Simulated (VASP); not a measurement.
# CsBr in VASP: notebook

CsBr is run at these levels: PBE; tasks: single point.

Program: VASP 6.6.1. These are calculated values, not measurements. Logs are shortened: lines on timing, memory, paths and dates and some standing lists are left out, and cuts for length are marked.

## (1) The cell of the first run

The structure is cubic, space group Fm-3m (No. 225). The conventional cell has a = 7.387 Å, b = 7.387 Å, c = 7.387 Å, α = 90.00°, β = 90.00°, γ = 90.00°. Cs (site symmetry m-3m) has 6 Br at 3.69 Å within 4.9 Å. Br (site symmetry m-3m) has 6 Cs at 3.69 Å within 4.9 Å.

## (2) Single point, PBE (strain +1.0%)

File INCAR:

```
SYSTEM = CsBr
PREC = Accurate
ENCUT = 500
EDIFF = 1E-6
ISMEAR = 0
SIGMA = 0.01
LREAL = .FALSE.
LASPH = .TRUE.
NELM = 120
ALGO = Normal
ISIF = 2
LWAVE = .FALSE.
LCHARG = .TRUE.
GGA = PE
LELF = .TRUE.
LVHAR = .TRUE.
NBANDS = 15
GGA_COMPAT = .FALSE.
```

File KPOINTS:

```
regular mesh
0
G
  4 4 4
  0 0 0
```

File POSCAR:

```
CsBr
1.0
    0.0000000000      3.6935311939      3.6935311939
    3.6935311939      0.0000000000      3.6935311939
    3.6935311939      3.6935311939      0.0000000000
Cs Br
1 1
Direct
    0.0000000000      0.0000000000      0.0000000000
    0.5000000000      0.5000000000      0.5000000000
```

Potentials or basis: VASP PAW PBE potentials, release 64 (Cs_sv, Br).

On the command line:

```
$ cat potpaw_PBE.64/Cs_sv/POTCAR potpaw_PBE.64/Br/POTCAR > POTCAR
$ mpirun -np 1 vasp_std > vasp.out
```

OUTCAR:

```text
SYSTEM = CsBr
   PREC = Accurate
   ENCUT = 500
   EDIFF = 1E-6
   ISMEAR = 0
   LREAL = .FALSE.
   LASPH = .TRUE.
   NELM = 120
   ISIF = 2
   GGA = PE

 ion  position               nearest neighbor table
   1  0.000  0.000  0.000-
   2  0.500  0.500  0.500-

  LATTYP: Found a face centered cubic cell.
 ALAT       =     7.3870623878

  Lattice vectors:

 A1 = (   0.0000000000,   3.6935311939,   3.6935311939)
 A2 = (   3.6935311939,   0.0000000000,   3.6935311939)
 A3 = (   3.6935311939,   3.6935311939,   0.0000000000)

Analysis of symmetry for initial positions (statically):
=====================================================================
 Subroutine PRICEL returns:
 Original cell was already a primitive cell.

 Routine SETGRP: Setting up the symmetry group for a
 face centered cubic supercell.

 Subroutine GETGRP returns: Found 48 space group operations
 (whereof 48 operations were pure point group operations)
 out of a pool of 48 trial point group operations.

The static configuration has the point symmetry O_h .

Analysis of symmetry for dynamics (positions and initial velocities):
=====================================================================
 Subroutine PRICEL returns:
 Original cell was already a primitive cell.

 Routine SETGRP: Setting up the symmetry group for a
 face centered cubic supercell.

 Subroutine GETGRP returns: Found 48 space group operations
 (whereof 48 operations were pure point group operations)
 out of a pool of 48 trial point group operations.

The dynamic configuration has the point symmetry O_h .

 Subroutine INISYM returns: Found 48 space group operations
 (whereof 48 operations are pure point group operations),
 and found     1 'primitive' translations

----------------------------------------------------------------------------------------

                                     Primitive cell

  volume of cell :     100.7756

  direct lattice vectors                    reciprocal lattice vectors
     0.000000000  3.693531194  3.693531194    -0.135371809  0.135371809  0.135371809
     3.693531194  0.000000000  3.693531194     0.135371809 -0.135371809  0.135371809
     3.693531194  3.693531194  0.000000000     0.135371809  0.135371809 -0.135371809

  length of vectors
     5.223441907  5.223441907  5.223441907     0.234470851  0.234470851  0.234470851

  position of ions in fractional coordinates (direct lattice)
     0.000000000  0.000000000  0.000000000
     0.500000000  0.500000000  0.500000000

  ion indices of the primitive-cell ions
   primitive index   ion index
                 1           1
                 2           2

----------------------------------------------------------------------------------------

 KPOINTS: regular mesh

Automatic generation of k-mesh.
 Grid dimensions read from file:
 generate k-points for:    4    4    4

 Generating k-lattice:

  Cartesian coordinates                     Fractional coordinates (reciprocal lattice)
    -0.033842952  0.033842952  0.033842952     0.250000000  0.000000000  0.000000000
     0.033842952 -0.033842952  0.033842952     0.000000000  0.250000000  0.000000000
     0.033842952  0.033842952 -0.033842952     0.000000000  0.000000000  0.250000000

  Length of vectors
     0.058617713  0.058617713  0.058617713

  Shift w.r.t. Gamma in fractional coordinates (k-lattice)
     0.000000000  0.000000000  0.000000000

 Subroutine IBZKPT returns following result:
 ===========================================

 Found      8 irreducible k-points:

 Following reciprocal coordinates:
            Coordinates               Weight
  0.000000  0.000000  0.000000      1.000000
  0.250000  0.000000  0.000000      8.000000
  0.500000  0.000000  0.000000      4.000000
  0.250000  0.250000  0.000000      6.000000
  0.500000  0.250000  0.000000     24.000000
 -0.250000  0.250000  0.000000     12.000000
  0.500000  0.500000  0.000000      3.000000
 -0.250000  0.500000  0.250000      6.000000
   k-points           NKPTS =      8   k-points in BZ     NKDIM =      8   number of bands    NBANDS=     15
   number of dos      NEDOS =    301   number of ions     NIONS =      2
   total plane-waves  NPLWV =  64000
   dimension x,y,z NGX =    40 NGY =   40 NGZ =   40
   dimension x,y,z NGXF=    80 NGYF=   80 NGZF=   80
   ions per type =               1   1
   NGX,Y,Z   is equivalent  to a cutoff of  12.73, 12.73, 12.73 a.u.
   NGXF,Y,Z  is equivalent  to a cutoff of  25.46, 25.46, 25.46 a.u.
 SYSTEM =  CsBr
   PREC   = accura    normal or accurate (medium, high low for compatibility)
   ISTART =      0    job   : 0-new  1-cont  2-samecut
   ICHARG =      2    charge: 1-file 2-atom 10-const
   ISPIN  =      1    spin polarized calculation?
   LNONCOLLINEAR =      F non collinear calculations
   LSORBIT =      F    spin-orbit coupling
   LASPH  =      T    aspherical Exc in radial PAW
   ENCUT  =  500.0 eV  36.75 Ry    6.06 a.u.   9.52  9.52  9.52*2*pi/ulx,y,z
   NELM   =    120;   NELMIN=  2; NELMDL= -5     # of ELM steps
   EDIFF  = 0.1E-05   stopping-criterion for ELM
   LREAL  =      F    real-space projection
   EDIFFG = 0.1E-04   stopping-criterion for IOM
   NSW    =      0    number of steps for IOM
   IBRION =     -1    ionic relax: 0-MD 1-quasi-New 2-CG
   NFREE  =      0    steps in history (QN), initial steepest desc. (CG)
   ISIF   =      2    stress and relaxation
   ISYM   =      2    0-nonsym 1-usesym 2-fastsym
   POTIM  = 0.5000    time-step for ionic-motion
   TEBEG  =    0.0;   TEEND  =   0.0 temperature during run
   PSTRESS=    0.0 pullay stress
   NELECT =      16.0000    total number of electrons
   NUPDOWN=      -1.0000    fix difference up-down
   EMIN   =  10.00;   EMAX   =-10.00  energy-range for DOS
   EFERMI =   0.00;   METHOD = LEGACY
   ISMEAR =     0;   SIGMA  =   0.01  broadening in eV -4-tet -1-fermi 0-gaus
   EFERMI_NEDOS =   21; number of points for ismear=-14 and -15
   IALGO  =     38    algorithm
   IMIX   =      4    mixing-type and parameters
     AMIX     =   0.40;   BMIX     =  1.00
     AMIX_MAG =   1.60;   BMIX_MAG =  1.00
  volume/ion in A,a.u.               =      50.39       340.03
  Fermi-wavevector in a.u.,A,eV,Ry     =   0.886468  1.675182 10.691805  0.785825
  Thomas-Fermi vector in A             =   2.007638
   LORBIT       =      0    0 simple, 1 ext, 2 COOP (PROOUT), +10 PAW based schemes
   GGA     = PE    functional components
   LHFCALC =     F    Hartree Fock is set to
   AEXX    =    0.0000 exact exchange contribution
   IVDW    =     0    specifies the selected vdW correction
   LEPSILON=     F    determine dielectric tensor
   LRPA    =     F    only Hartree local field effects (RPA)
 non-spin polarized calculation
 Gauss-broadening in eV      SIGMA  =   0.01
  energy-cutoff  :      500.00
  volume of cell :      100.78
 maximum number of plane-waves:      2637
 NGX is ok and might be reduce to    40
   NGX = 19   NGY = 19   NGZ = 19

 number of electron      15.9999997 magnetization

 Free energy of the ion-electron system (eV)
  ---------------------------------------------------
  ext. energy  EPLUGINS =         0.00000000
  ---------------------------------------------------
  free energy    TOTEN  =        -6.10480773 eV

  energy without entropy =       -6.10480773  energy(sigma->0) =       -6.10480773

 E-fermi :  -1.5722     XC(G=0):  -6.8904

 val. band max:       -1.6970467561   @ k =   0.0000   0.0000   0.0000
 cond. band min:       2.5679223764   @ k =   0.0000   0.0000   0.0000
 fundamental gap:      4.2649691325
 Fermi energy:        -1.5721733096

 k-point     1 :       0.0000    0.0000    0.0000
  band No.  band energies     occupation
      1     -21.1409      2.00000
      2     -13.7073      2.00000
      3      -7.9026      2.00000
      4      -7.9026      2.00000
      5      -7.9026      2.00000
      6      -1.6970      2.00000
      7      -1.6970      2.00000
      8      -1.6970      2.00000
      9       2.5679      0.00000
     10       4.7501      0.00000
     11       4.7501      0.00000
     12       4.7501      0.00000
     13       5.4954      0.00000
     14       5.4954      0.00000
     15       8.2467      0.00000

 k-point     2 :       0.2500    0.0000    0.0000
  band No.  band energies     occupation
      1     -21.1327      2.00000
      2     -13.7224      2.00000
      3      -7.9315      2.00000
      4      -7.9065      2.00000
      5      -7.9065      2.00000
      6      -2.0664      2.00000
      7      -1.8634      2.00000
      8      -1.8634      2.00000
      9       3.6931      0.00000
     10       4.6816      0.00000
     11       5.3519      0.00000
     12       5.3519      0.00000
     13       6.2861      0.00000
     14       6.2861      0.00000
     15       9.5187      0.00000

 k-point     3 :       0.5000    0.0000    0.0000
  band No.  band energies     occupation
      1     -21.1244      2.00000
      2     -13.7375      2.00000
      3      -7.9605      2.00000
      4      -7.9103      2.00000
      5      -7.9103      2.00000
      6      -2.3582      2.00000
      7      -2.0164      2.00000
      8      -2.0164      2.00000
      9       4.9349      0.00000
     10       5.1213      0.00000
     11       6.3715      0.00000
     12       6.3715      0.00000
     13       7.9421      0.00000
     14       7.9421      0.00000
     15       8.0648      0.00000

 k-point     4 :       0.2500    0.2500    0.0000
  band No.  band energies     occupation
      1     -21.1303      2.00000
      2     -13.7156      2.00000
      3      -7.9535      2.00000
      4      -7.9535      2.00000
      5      -7.9431      2.00000
      6      -2.1223      2.00000
      7      -1.7315      2.00000
      8      -1.7315      2.00000
      9       3.6782      0.00000
     10       3.9301      0.00000
     11       5.8733      0.00000
     12       5.9742      0.00000
     13       5.9742      0.00000
     14       6.8781      0.00000
     15       9.5994      0.00000

 k-point     5 :       0.5000    0.2500    0.0000
  band No.  band energies     occupation
      1     -21.1223      2.00000
      2     -13.7188      2.00000
      3      -8.0473      2.00000
      4      -7.9742      2.00000
      5      -7.9583      2.00000
      6      -2.0709      2.00000
      7      -1.9072      2.00000
      8      -1.8762      2.00000
      9       4.1663      0.00000
     10       5.0196      0.00000
     11       6.1859      0.00000
     12       6.6867      0.00000
     13       7.1158      0.00000
     14       7.1230      0.00000
     15       7.8099      0.00000

 k-point     6 :      -0.2500    0.2500    0.0000
  band No.  band energies     occupation
      1     -21.1247      2.00000
      2     -13.7256      2.00000
      3      -8.0180      2.00000
      4      -7.9453      2.00000
      5      -7.9114      2.00000
      6      -2.2287      2.00000
      7      -1.9997      2.00000
      8      -1.7874      2.00000
      9       4.5663      0.00000
     10       4.7451      0.00000
     11       5.8635      0.00000
     12       5.9313      0.00000
     13       7.1486      0.00000
     14       7.5662      0.00000
     15       7.9952      0.00000

 k-point     7 :       0.5000    0.5000    0.0000
  band No.  band energies     occupation
      1     -21.1203      2.00000
      2     -13.7000      2.00000
      3      -8.1587      2.00000
      4      -8.0048      2.00000
      5      -8.0048      2.00000
      6      -1.8331      2.00000
      7      -1.7338      2.00000
      8      -1.7338      2.00000
      9       3.4090      0.00000
     10       4.8678      0.00000
     11       6.3649      0.00000
     12       6.7838      0.00000
     13       6.8306      0.00000
     14       7.5659      0.00000
     15       7.5659      0.00000

 k-point     8 :      -0.2500    0.5000    0.2500
  band No.  band energies     occupation
      1     -21.1200      2.00000
      2     -13.7118      2.00000
      3      -8.0823      2.00000
      4      -8.0823      2.00000
      5      -7.9161      2.00000
      6      -2.0742      2.00000
      7      -1.8054      2.00000
      8      -1.8054      2.00000
      9       4.6657      0.00000
     10       4.6657      0.00000
     11       5.6010      0.00000
     12       6.3457      0.00000
     13       7.5881      0.00000
     14       7.6208      0.00000
     15       8.9502      0.00000

------------------------ aborting loop because EDIFF is reached ----------------------------------------

  FORCE on cell =-STRESS in cart. coord.  units (eV):
  Direction    XX          YY          ZZ          XY          YZ          ZX
  --------------------------------------------------------------------------------------
  -------------------------------------------------------------------------------------
  Total        0.0226906      0.0226906      0.0226906     -0.0000000      0.0000000     -0.0000000
  in kB        0.3607459      0.3607459      0.3607459     -0.0000000      0.0000000     -0.0000000
  external PRESSURE =       0.3607459 kB  Pullay stress =       0.0000000 kB

 VOLUME and BASIS-vectors are now :
 -----------------------------------------------------------------------------
  energy-cutoff  :      500.00
  volume of cell :      100.78
      direct lattice vectors                 reciprocal lattice vectors
     0.000000000  3.693531194  3.693531194    -0.135371809  0.135371809  0.135371809
     3.693531194  0.000000000  3.693531194     0.135371809 -0.135371809  0.135371809
     3.693531194  3.693531194  0.000000000     0.135371809  0.135371809 -0.135371809

 POSITION                                       TOTAL-FORCE (eV/Angst)
 -----------------------------------------------------------------------------------
      0.00000      0.00000      0.00000         0.000000      0.000000     -0.000000
      3.69353      3.69353      3.69353        -0.000000      0.000000      0.000000
 -----------------------------------------------------------------------------------
    total drift:                                0.000000     -0.000000      0.000000

  FREE ENERGIE OF THE ION-ELECTRON SYSTEM (eV)
  ---------------------------------------------------
  free  energy   TOTEN  =        -6.1048077313 eV

  energy  without entropy=       -6.1048077313  energy(sigma->0) =       -6.10480773
```

Run time: 31 s. Hardware: 1 thread of Intel Xeon 8259CL, shared host; peak memory 0.23 GiB.

Results:

```
Free energy            : -6.1048 eV
Pressure               : 0.0 GPa
Band gap on the k mesh : 4.26 eV
```

Levels at points of the mesh, in eV from the valence-band top:
```
           k point  band 4  band 5  band 6  band 7  band 8  band 9  band 10  band 11  band 12  band 13
(0.00, 0.00, 0.00)   -6.21   -6.21    0.00    0.00    0.00    4.26     6.45     6.45     6.45     7.19
(0.50, 0.00, 0.00)   -6.21   -6.21   -0.66   -0.32   -0.32    6.63     6.82     8.07     8.07     9.64
(0.50, 0.50, 0.00)   -6.31   -6.31   -0.14   -0.04   -0.04    5.11     6.56     8.06     8.48     8.53
```

Caveat: the cell differs from its parent crystal (strain +1.0%); the structure was generated, so it needn't be the stable form of CsBr; spin-orbit coupling is left out, which moves the levels of the heavy elements.

[end of part 1 of 2]
